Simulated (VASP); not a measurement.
Set up this calculation in VASP 6.6.1, as the native input.

```
Task                   : relaxation of shape and atoms at fixed volume
Functional             : PBE
Potentials or basis    : VASP PAW PBE potentials, release 64 (Cs_sv, Si, Sb)
Cutoff                 : 600 eV
k mesh                 : 6 × 6 × 6
Occupations            : gaussian, width 0.1 eV
Spin                   : no spin polarisation
Dipole correction      : no
Further INCAR settings : ALGO = Normal; EDIFF = 1e-06; IBRION = 2; EDIFFG = -0.01; NSW = 50; ISIF = 4
```

The structure of CsSi4Sb2 lies in POSCAR:

```
CsSi4Sb2
1.0
    0.0000000000      5.4152506284      3.6408231317
    4.4450869773      0.0000000000      3.6408231317
    4.4450869773      5.4152506284      0.0000000000
Cs Si Sb
1 4 2
Direct
    0.0857118743      0.0857118743      0.9142881257
    0.6063720016      0.5650517470      0.1799475492
    0.5650517470      0.6063720016      0.6486287022
    0.3513712978      0.8200524508      0.4349482530
    0.8200524508      0.3513712978      0.3936279984
    0.8357118743      0.8357118743      0.6642881257
    0.3357118743      0.3357118743      0.1642881257
```

The input as run:

INCAR

```
ALGO = Normal
EDIFF = 1E-6
EDIFFG = -0.01
ENCUT = 600
GGA = PE
IBRION = 2
ISIF = 4
ISMEAR = 0
LASPH = T
LCHARG = F
LREAL = F
LWAVE = F
NELM = 80
NSW = 50
PREC = Accurate
SIGMA = 0.1
```

KPOINTS

```
k-points
0
Gamma
  6 6 6
```

Potentials or basis: VASP PAW PBE potentials, release 64 (Cs_sv, Si, Sb).

The run is started by

```bash
$ cat potpaw_PBE.64/Cs_sv/POTCAR potpaw_PBE.64/Si/POTCAR potpaw_PBE.64/Sb/POTCAR > POTCAR
$ mpirun -np 1 vasp_std > vasp.out
```

It gave:

- Energy gained by relaxing: 0.4 meV/atom
- Ionic steps: 8
- Pressure after relaxing: 6.5 GPa
- Band gap on the k mesh: zero (an odd number of electrons rules out a gap without spin polarisation)

Caveat: spin-orbit coupling is left out, which moves the levels of the heavy elements; an odd number of electrons without spin polarisation forces a metal; a magnetic or distorted state may lie lower.

Wall time 29 min on 1 thread of Intel Xeon 8259CL, with other jobs on the host, peak memory 0.52 GiB.
